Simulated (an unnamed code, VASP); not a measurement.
**Al2Cu: VASP beside the unnamed code**

```
CELL_PARAMETERS angstrom
-2.02461 2.02461 2.86316
2.02461 -2.02461 2.86316
2.02461 2.02461 -2.86316
ATOMIC_POSITIONS crystal
Al 0.75000 0.22171 0.47171
Al 0.25000 0.72171 0.47171
Cu 0.50000 0.52402 0.02402
```

Change from the starting cell: mode 4 frozen in at -0.081 Å and mode 5 at -0.081 Å (largest displacements).

Alike in both runs: task single point; functional PBEsol; k mesh 14 × 14 × 14; occupations gaussian, width 0.15 eV; no spin polarisation.

|  | VASP | unnamed code |
| --- | --- | --- |
| version | VASP 6.6.1 | unnamed code |
| potentials or method | VASP PAW PBE potentials, release 64 (Al, Cu) | scalar-relativistic, plane waves, PAW |
| plane-wave cutoff (eV) | 520 | 520 |
| valence electrons in the cell | 17 | 25 |

The unnamed code gave:

* gap on the k mesh at the Fermi level (eV): none
* pressure (GPa): 1.7
* traceless stress, the component that is largest in VASP (GPa): -2.07
* rms of the force components (eV/Å): 0.706

Question: Estimate VASP's values.

Answer: gap on the k mesh at the Fermi level (eV): none; pressure (GPa): 1.9; traceless stress, the component that is largest in VASP (GPa): -2.07; rms of the force components (eV/Å): 0.707.

VASP's potentials were made for PBE, not for PBEsol, and the unnamed code warns of the same on its side. Atom by atom the forces differ by 0.001 eV/Å (rms over components). A gap of «none» marks a metal or a gap that the smearing closes. With one functional, cell and mesh, what is left measures potentials, basis and numerics. VASP's potentials hold 17 valence electrons a cell and the unnamed code's 25, so a difference there can come from the potentials and not from the codes.

Time and hardware:

|  | VASP | unnamed code |
| --- | --- | --- |
| wall time | not given | 47 s |
| run on | 1 core | 2 threads |
| processor | Intel Xeon 6975P-C (Granite Rapids) | Arm Neoverse N1 |
| launch command | `mpirun -np 1 vasp_std > vasp.out` | `dft run input.yaml --threads 2 --pin off --max-ram 4096MiB --backend cpu --events-out ev --progress --plain --runs-dir out` |

Each run was timed once on a shared host, so it is rough. A time includes anything else that the run computed. The unnamed code was a development build.
